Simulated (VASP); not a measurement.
# LiH (Fm-3m) in VASP: single point with HSE06

Aim: the single point of LiH with HSE06.

All numbers are computed with VASP 6.6.1; they aren't measurements. Logs are shortened: lines on timing, memory, paths and dates and some standing lists are left out, and cuts for length are marked.

**1. The cell of the first run**

It takes space group Fm-3m (No. 225, cubic). The conventional cell has a = 3.980 Å, b = 3.980 Å, c = 3.980 Å, α = 90.00°, β = 90.00°, γ = 90.00°. Li (site symmetry m-3m) has 6 H at 1.99 Å within 2.6 Å. H (site symmetry m-3m) has 6 Li at 1.99 Å within 2.6 Å.

**2. Single point, HSE06**

File POSCAR:

```
LiH
1.0
    0.0000000000      1.9900932323      1.9900932323
    1.9900932323      0.0000000000      1.9900932323
    1.9900932323      1.9900932323      0.0000000000
Li H
1 1
Direct
    0.0000000000      0.0000000000      0.0000000000
    0.5000000000      0.5000000000      0.5000000000
```

File INCAR.step1:

```
SYSTEM = LiH
PREC     = Accurate       ! precision mode
ENCUT    = 650            ! plane-wave cutoff, eV
EDIFF    = 1E-5           ! SCF threshold, eV
ISMEAR   = 0              ! smearing method
SIGMA    = 0.01           ! smearing width, eV
LREAL    = .False.        ! projectors in reciprocal space
LASPH    = .True.         ! aspherical terms in the spheres
NELM     = 120            ! most SCF steps
ALGO     = Normal         ! electronic algorithm
ISIF     = 2              ! what is computed and relaxed
LWAVE    = .True.         ! write WAVECAR
LCHARG   = .False.        ! write CHGCAR
GGA      = PE             ! functional
NBANDS   = 9              ! bands
GGA_COMPAT= .False.
```

File INCAR.step2:

```
SYSTEM = LiH
PREC     = Accurate       ! precision mode
ENCUT    = 650            ! plane-wave cutoff, eV
EDIFF    = 1E-6           ! SCF threshold, eV
ISMEAR   = 0              ! smearing method
SIGMA    = 0.01           ! smearing width, eV
LREAL    = .False.        ! projectors in reciprocal space
LASPH    = .True.         ! aspherical terms in the spheres
NELM     = 120            ! most SCF steps
ALGO     = Normal         ! electronic algorithm
ISIF     = 2              ! what is computed and relaxed
LWAVE    = .False.        ! write WAVECAR
LCHARG   = .False.        ! write CHGCAR
GGA      = PE             ! functional
LHFCALC  = .True.         ! exact exchange
HFSCREEN = 0.2079         ! screening, 1/A
PRECFOCK = Normal       
ISTART   = 1            
NBANDS   = 9              ! bands
GGA_COMPAT= .False.
```

File KPOINTS:

```
regular mesh
0
Gamma
  6 6 6
  0 0 0
```

Potentials or basis: VASP PAW PBE potentials, release 64 (Li_sv, H).

Command:

```
$ cat potpaw_PBE.64/Li_sv/POTCAR potpaw_PBE.64/H/POTCAR > POTCAR
$ cp INCAR.step1 INCAR
$ mpirun -np 1 vasp_std > vasp.out
$ cp INCAR.step2 INCAR
$ mpirun -np 1 vasp_std > vasp.out
```

OUTCAR:

```text
SYSTEM = LiH
   PREC = Accurate
   ENCUT = 650
   EDIFF = 1E-6
   ISMEAR = 0
   LREAL = .False.
   LASPH = .True.
   NELM = 120
   ISIF = 2
   GGA = PE
   LHFCALC = .True.
   HFSCREEN = 0.2079
   PRECFOCK = Normal
   ISTART = 1

 ion  position               nearest neighbor table
   1  0.000  0.000  0.000-
   2  0.500  0.500  0.500-

  LATTYP: Found a face centered cubic cell.
 ALAT       =     3.9801864646

  Lattice vectors:

 A1 = (   0.0000000000,   1.9900932323,   1.9900932323)
 A2 = (   1.9900932323,   0.0000000000,   1.9900932323)
 A3 = (   1.9900932323,   1.9900932323,   0.0000000000)

Analysis of symmetry for initial positions (statically):
=====================================================================
 Subroutine PRICEL returns:
 Original cell was already a primitive cell.

 Routine SETGRP: Setting up the symmetry group for a
 face centered cubic supercell.

 Subroutine GETGRP returns: Found 48 space group operations
 (whereof 48 operations were pure point group operations)
 out of a pool of 48 trial point group operations.

The static configuration has the point symmetry O_h .

Analysis of symmetry for dynamics (positions and initial velocities):
=====================================================================
 Subroutine PRICEL returns:
 Original cell was already a primitive cell.

 Routine SETGRP: Setting up the symmetry group for a
 face centered cubic supercell.

 Subroutine GETGRP returns: Found 48 space group operations
 (whereof 48 operations were pure point group operations)
 out of a pool of 48 trial point group operations.

The dynamic configuration has the point symmetry O_h .

 Subroutine INISYM returns: Found 48 space group operations
 (whereof 48 operations are pure point group operations),
 and found     1 'primitive' translations

----------------------------------------------------------------------------------------

                                     Primitive cell

  volume of cell :      15.7634

  direct lattice vectors                    reciprocal lattice vectors
     0.000000000  1.990093232  1.990093232    -0.251244511  0.251244511  0.251244511
     1.990093232  0.000000000  1.990093232     0.251244511 -0.251244511  0.251244511
     1.990093232  1.990093232  0.000000000     0.251244511  0.251244511 -0.251244511

  length of vectors
     2.814416840  2.814416840  2.814416840     0.435168257  0.435168257  0.435168257

  position of ions in fractional coordinates (direct lattice)
     0.000000000  0.000000000  0.000000000
     0.500000000  0.500000000  0.500000000

  ion indices of the primitive-cell ions
   primitive index   ion index
                 1           1
                 2           2

----------------------------------------------------------------------------------------

 KPOINTS: regular mesh

Automatic generation of k-mesh.
 Grid dimensions read from file:
 generate k-points for:    6    6    6

 Generating k-lattice:

  Cartesian coordinates                     Fractional coordinates (reciprocal lattice)
    -0.041874085  0.041874085  0.041874085     0.166666667  0.000000000  0.000000000
     0.041874085 -0.041874085  0.041874085     0.000000000  0.166666667  0.000000000
     0.041874085  0.041874085 -0.041874085     0.000000000  0.000000000  0.166666667

  Length of vectors
     0.072528043  0.072528043  0.072528043

  Shift w.r.t. Gamma in fractional coordinates (k-lattice)
     0.000000000  0.000000000  0.000000000

 Subroutine IBZKPT returns following result:
 ===========================================

 Found     16 irreducible k-points:

 Following reciprocal coordinates:
            Coordinates               Weight
  0.000000  0.000000  0.000000      1.000000
  0.166667  0.000000  0.000000      8.000000
  0.333333  0.000000  0.000000      8.000000
  0.500000  0.000000  0.000000      4.000000
  0.166667  0.166667  0.000000      6.000000
  0.333333  0.166667  0.000000     24.000000
[... 8 lines left out ...]
 -0.333333  0.333333  0.166667     24.000000
 -0.333333  0.500000  0.166667     12.000000
   k-points           NKPTS =     16   k-points in BZ     NKDIM =    216   number of bands    NBANDS=      9
   number of dos      NEDOS =    301   number of ions     NIONS =      2
   total plane-waves  NPLWV =  13824
   dimension x,y,z NGX =    24 NGY =   24 NGZ =   24
   dimension x,y,z NGXF=    48 NGYF=   48 NGZF=   48
   ions per type =               1   1
   NGX,Y,Z   is equivalent  to a cutoff of  14.18, 14.18, 14.18 a.u.
   NGXF,Y,Z  is equivalent  to a cutoff of  28.35, 28.35, 28.35 a.u.
 SYSTEM =  LiH
   PREC   = accura    normal or accurate (medium, high low for compatibility)
   ISTART =      1    job   : 0-new  1-cont  2-samecut
   ICHARG =      0    charge: 1-file 2-atom 10-const
   ISPIN  =      1    spin polarized calculation?
   LNONCOLLINEAR =      F non collinear calculations
   LSORBIT =      F    spin-orbit coupling
   LASPH  =      T    aspherical Exc in radial PAW
   ENCUT  =  650.0 eV  47.77 Ry    6.91 a.u.   5.85  5.85  5.85*2*pi/ulx,y,z
   NELM   =    120;   NELMIN=  2; NELMDL=  0     # of ELM steps
   EDIFF  = 0.1E-05   stopping-criterion for ELM
   LREAL  =      F    real-space projection
   EDIFFG = 0.1E-04   stopping-criterion for IOM
   NSW    =      0    number of steps for IOM
   IBRION =     -1    ionic relax: 0-MD 1-quasi-New 2-CG
   NFREE  =      0    steps in history (QN), initial steepest desc. (CG)
   ISIF   =      2    stress and relaxation
   ISYM   =      3    0-nonsym 1-usesym 2-fastsym
   POTIM  = 0.5000    time-step for ionic-motion
   TEBEG  =    0.0;   TEEND  =   0.0 temperature during run
   PSTRESS=    0.0 pullay stress
   NELECT =       4.0000    total number of electrons
   NUPDOWN=      -1.0000    fix difference up-down
   EMIN   =  10.00;   EMAX   =-10.00  energy-range for DOS
   EFERMI =   0.00;   METHOD = LEGACY
   ISMEAR =     0;   SIGMA  =   0.01  broadening in eV -4-tet -1-fermi 0-gaus
   EFERMI_NEDOS =   21; number of points for ismear=-14 and -15
   IALGO  =     38    algorithm
   IMIX   =      1    mixing-type and parameters
     AMIX     =   0.40;   BMIX     =  1.00
     AMIX_MAG =   1.60;   BMIX_MAG =  1.00
  volume/ion in A,a.u.               =       7.88        53.19
  Fermi-wavevector in a.u.,A,eV,Ry     =   1.036441  1.958590 14.615524  1.074211
  Thomas-Fermi vector in A             =   2.170832
   LORBIT       =      0    0 simple, 1 ext, 2 COOP (PROOUT), +10 PAW based schemes
   GGA     = PE    functional components
   LHFCALC =     T    Hartree Fock is set to
   PRECFOCK=normal    Normal, Fast or Accurate (Low or Medium for compatibility)
   ENCUT4O =  -1.0   cutoff for four orbital integrals eV
   NKREDX  =     1    reduce k-point grid by
   NKREDY  =     1    reduce k-point grid by
   NKREDZ  =     1    reduce k-point grid by
   AEXX    =    0.2500 exact exchange contribution
   HFSCREEN=    0.2079 screening length (either q_TF or 0.3 A-1)
   HFSCREENC=   0.2079 screening length for correlation (either q_TF or 0.3 A-1)
   ENCUTFOCK=  -1.0 apply spherical cutoff to Coloumb kernel
   IVDW    =     0    specifies the selected vdW correction
   LEPSILON=     F    determine dielectric tensor
   LRPA    =     F    only Hartree local field effects (RPA)
 non-spin polarized calculation
 Gauss-broadening in eV      SIGMA  =   0.01
  energy-cutoff  :      650.00
  volume of cell :       15.76
 maximum number of plane-waves:       609
  NGX = 18; NGY = 18; NGZ = 18

 number of electron       3.9999997 magnetization

 Free energy of the ion-electron system (eV)
  ---------------------------------------------------
  ext. energy  EPLUGINS =         0.00000000
  ---------------------------------------------------
  free energy    TOTEN  =        -6.78678940 eV

  energy without entropy =       -6.78678940  energy(sigma->0) =       -6.78678940

 E-fermi :  -0.3067     XC(G=0):  -7.1777

 val. band max:       -0.5037520940   @ k =   0.5000   0.5000   0.0000
 cond. band min:       3.4559316818   @ k =   0.5000   0.5000   0.0000
 fundamental gap:      3.9596837758
 Fermi energy:        -0.3066997355

 k-point     1 :       0.0000    0.0000    0.0000
  band No.  band energies     occupation
      1     -47.7672      2.00000
      2      -6.6705      2.00000
      3      17.7253      0.00000
      4      19.1861      0.00000
      5      19.1861      0.00000
      6      19.1861      0.00000
      7      23.8394      0.00000
      8      23.8394      0.00000
      9      23.8394      0.00000

 k-point     2 :       0.1667    0.0000    0.0000
  band No.  band energies     occupation
      1     -47.7533      2.00000
      2      -6.1049      2.00000
      3      13.6239      0.00000
      4      17.4409      0.00000
      5      18.3071      0.00000
      6      18.3071      0.00000
      7      23.7403      0.00000
      8      25.1970      0.00000
      9      25.1970      0.00000

 k-point     3 :       0.3333    0.0000    0.0000
  band No.  band energies     occupation
      1     -47.7257      2.00000
      2      -4.5960      2.00000
      3       8.0853      0.00000
      4      15.6336      0.00000
      5      17.6501      0.00000
      6      17.6501      0.00000
      7      21.8950      0.00000
      8      21.8950      0.00000
      9      26.4022      0.00000

 k-point     4 :       0.5000    0.0000    0.0000
  band No.  band energies     occupation
      1     -47.7116      2.00000
      2      -3.4402      2.00000
      3       5.5100      0.00000
      4      14.9489      0.00000
      5      17.7124      0.00000
      6      17.7124      0.00000
      7      20.3334      0.00000
      8      20.3334      0.00000
      9      28.8401      0.00000
[... 109 lines left out ...]
 k-point    14 :       0.5000    0.3333    0.1667
  band No.  band energies     occupation
      1     -47.7091      2.00000
      2      -2.9984      2.00000
      3       7.9555      0.00000
      4       8.8289      0.00000
      5      13.9799      0.00000
      6      18.6216      0.00000
      7      22.0111      0.00000
      8      26.7235      0.00000
      9      30.8056      0.00000

 k-point    15 :      -0.3333    0.3333    0.1667
  band No.  band energies     occupation
      1     -47.7004      2.00000
      2      -1.7053      2.00000
      3       5.7978      0.00000
      4       7.8336      0.00000
      5      13.5481      0.00000
      6      18.2647      0.00000
      7      25.2276      0.00000
      8      26.9941      0.00000
      9      29.0995      0.00000

 k-point    16 :      -0.3333    0.5000    0.1667
  band No.  band energies     occupation
      1     -47.6969      2.00000
      2      -0.6942      2.00000
      3       4.5498      0.00000
      4       7.7570      0.00000
      5      12.5690      0.00000
      6      18.9333      0.00000
      7      20.9879      0.00000
      8      30.2797      0.00000
      9      30.8605      0.00000

------------------------ aborting loop because EDIFF is reached ----------------------------------------

  FORCE on cell =-STRESS in cart. coord.  units (eV):
  Direction    XX          YY          ZZ          XY          YZ          ZX
  --------------------------------------------------------------------------------------
  -------------------------------------------------------------------------------------
  Total       -0.0084952     -0.0084952     -0.0084952     -0.0000000     -0.0000000      0.0000000
  in kB       -0.8634462     -0.8634462     -0.8634462     -0.0000000     -0.0000000      0.0000000
  external PRESSURE =      -0.8634462 kB  Pullay stress =       0.0000000 kB

 VOLUME and BASIS-vectors are now :
 -----------------------------------------------------------------------------
  energy-cutoff  :      650.00
  volume of cell :       15.76
      direct lattice vectors                 reciprocal lattice vectors
     0.000000000  1.990093232  1.990093232    -0.251244511  0.251244511  0.251244511
     1.990093232  0.000000000  1.990093232     0.251244511 -0.251244511  0.251244511
     1.990093232  1.990093232  0.000000000     0.251244511  0.251244511 -0.251244511

 POSITION                                       TOTAL-FORCE (eV/Angst)
 -----------------------------------------------------------------------------------
      0.00000      0.00000      0.00000         0.000000      0.000000      0.000000
      1.99009      1.99009      1.99009        -0.000000     -0.000000     -0.000000
 -----------------------------------------------------------------------------------
    total drift:                               -0.000000     -0.000000     -0.000000

  FREE ENERGIE OF THE ION-ELECTRON SYSTEM (eV)
  ---------------------------------------------------
  free  energy   TOTEN  =        -6.7867894018 eV

  energy  without entropy=       -6.7867894018  energy(sigma->0) =       -6.78678940
```

Run time: 1.8 min. Hardware: 1 thread of Intel Xeon 8481C, shared host; peak memory 0.24 GiB.

Results:

- Free energy: -6.7868 eV
- Pressure: -0.1 GPa
- Band gap on the k mesh: 3.96 eV

Levels at points of the mesh, in eV from the valence-band top:
| k point | band 1 | band 2 | band 3 | band 4 | band 5 | band 6 |
| --- | --- | --- | --- | --- | --- | --- |
| (0.00, 0.00, 0.00) | -47.26 | -6.17 | 18.23 | 19.69 | 19.69 | 19.69 |
| (0.50, 0.00, 0.00) | -47.21 | -2.94 | 6.01 | 15.45 | 18.22 | 18.22 |
| (0.50, 0.50, 0.00) | -47.19 | 0.00 | 3.96 | 12.29 | 12.29 | 15.42 |

Caveat: the k points lie up to 0.46 Å⁻¹ apart; the PAW data sets were made with another functional, which shifts forces and pressure a little. A k mesh can miss the band edges.
